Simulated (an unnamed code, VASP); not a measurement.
## B2O in VASP and in the unnamed code

```xyz
6
Lattice="2.5737 0.0000 0.0000 -1.2869 2.2289 0.0000 0.0000 0.0000 10.6037" Properties=species:S:1:pos:R:3 pbc="T T T"
B     0.0000    0.0000    4.3465
B     0.0000    0.0000    6.2572
B     1.2869    0.7430    0.3112
B     0.0000    1.4859   10.2925
O     1.2869    0.7430    3.7386
O     0.0000    1.4859    6.8650
```

Alike in both runs: task single point; functional PBE; dispersion D3(BJ); k mesh 21 × 21 × 6; occupations gaussian, width 0.15 eV; no spin polarisation.

|  | VASP | unnamed code |
| --- | --- | --- |
| version | VASP 6.6.1 | unnamed code |
| potentials or method | VASP PAW PBE potentials, release 64 (B, O) | scalar-relativistic, plane waves, PAW |
| plane-wave cutoff (eV) | 520 | 520 |
| valence electrons in the cell | 24 | 24 |

|  | VASP | unnamed code | unnamed code less VASP |
| --- | --- | --- | --- |
| gap on the k mesh at the Fermi level (eV) | none | none | - |
| pressure (GPa) | -11.3 | -11.5 | -0.19 |
| traceless stress, the component that is largest in VASP (GPa) | -4.07 | -3.71 | +0.358 |
| rms of the force components (eV/Å) | 0.522 | 0.523 | +0.0006 |

Atom by atom the forces differ by 0.006 eV/Å (rms over components). A gap of «none» marks a metal or a gap that the smearing closes.

Time and hardware:

|  | VASP | unnamed code |
| --- | --- | --- |
| wall time | not given | 16 s |
| run on | 1 core | 2 threads |
| processor | AMD EPYC 9R45 (Zen 5) | Arm Neoverse V1 |
| launch command | `mpirun -np 1 vasp_std > vasp.out` | `dft run input.yaml --threads 2 --pin off --max-ram 4096MiB --backend cpu --events-out ev --progress --plain --runs-dir out` |

Each run was timed once on a shared host, so it is rough. A time includes anything else that the run computed. The unnamed code was a development build.
